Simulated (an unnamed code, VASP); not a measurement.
**Two plane-wave programs on Co**

```xyz
2
Lattice="2.4689 0.0000 0.0000 -1.2344 2.1381 0.0000 0.0000 0.0000 3.9922" Properties=species:S:1:pos:R:3 pbc="T T T"
Co    0.0000    1.4254    0.9981
Co    1.2344    0.7127    2.9942
```

Alike in both runs: functional PBE; dispersion D3(BJ); k mesh 21 × 21 × 10; occupations gaussian, width 0.1 eV; collinear spin.

The unnamed code relaxed the structure, and its values are those at the end. VASP's run is a single point on that final structure, the one shown.

|  | VASP | unnamed code |
| --- | --- | --- |
| version | VASP 6.6.1 | unnamed code |
| potentials or method | VASP PAW PBE potentials, release 64 (Co_sv) | scalar-relativistic, plane waves, PAW |
| plane-wave cutoff (eV) | 690 | 420 |
| valence electrons in the cell | 34 | 34 |

The unnamed code gave:

| Property | Result |
| --- | --- |
| gap on the k mesh at the Fermi level (eV) | none |
| pressure (GPa) | 0.0 |
| net moment per atom (μB) | 1.58 |
| size of the moment on the site where the two differ most (μB) | 1.66 |

Question: What did VASP give for the same quantities?

Answer: gap on the k mesh at the Fermi level (eV): none; pressure (GPa): -1.7; net moment per atom (μB): 1.58; size of the moment on the site where the two differ most (μB): 1.65.

Site moments also hang on the region over which each program counts them. A gap of «none» marks a metal or a gap that the smearing closes.

Run times:

|  | unnamed code | VASP |
| --- | --- | --- |
| wall time | 35 s | not given |
| run on | 4 threads | 1 core |
| processor | Arm Neoverse N1 | Intel Xeon Platinum 8488C (Sapphire Rapids) |
| launch command | `dft run input.yaml --threads 4 --pin off --max-ram 10240MiB --backend cpu --events-out ev --progress --plain --runs-dir out` | `mpirun -np 1 vasp_std > vasp.out` |

Each time is that of a single run on a host shared with other jobs, which can slow it. The unnamed code's time covers its whole relaxation, of 4 steps. The unnamed code was a development build. These times show the scale of the cost.
